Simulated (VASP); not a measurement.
Runs of VASP 6.6.1 on In2Bi. The structure is that of space group P6/mmm (No. 191), or close to it. The cells are those of the table. 

```tsv
cell	gap on the mesh (eV)	pressure (GPa)
a = 5.536, b = 5.536, c = 3.264 Å, angles 90.0, 90.0, 120.0°, 3 atoms	none	-2.5
a = 5.686, b = 5.686, c = 3.352 Å, angles 90.0, 90.0, 120.0°, 3 atoms	none	-4.8
a = 5.649, b = 5.649, c = 3.330 Å, angles 90.0, 90.0, 120.0°, 3 atoms	none	-4.4
a = 5.612, b = 5.612, c = 3.308 Å, angles 90.0, 90.0, 120.0°, 3 atoms	none	(b)
a = 5.575, b = 5.575, c = 3.286 Å, angles 90.0, 90.0, 120.0°, 3 atoms	none	(a)
a = 5.498, b = 5.498, c = 3.241 Å, angles 90.0, 90.0, 120.0°, 3 atoms	none	-1.8
a = 5.722, b = 5.722, c = 3.373 Å, angles 90.0, 90.0, 120.0°, 3 atoms	none	-5.2
```

Alike in all rows: task single point; level LDA; potentials or basis VASP PAW LDA potentials, release 64 (In_d, Bi_d); no spin polarisation; k mesh 6 × 6 × 9; cutoff (eV) 520; smearing methfessel-paxton 0.1 eV.

Fill in the values left out.

(a) -3.2; (b) -3.8.

Caveats: spin-orbit coupling is left out, which moves the levels of the heavy elements; the cell stands under tension (at least some runs).

A k mesh can miss the band edges, and the runs leave out spin-orbit coupling on Bi, In.

A gap of «none» marks levels without a gap at the run's occupations.

Run times: 7 timed runs behind this (LDA single point; inputs of 3 atoms) took 30 to 52 s of wall time each (median 35 s), on one MPI rank of Intel Xeon 6975P-C (Granite Rapids). Launch command: `mpirun -np 1 vasp_std > vasp.out`. The hosts were shared, so the times are rough.
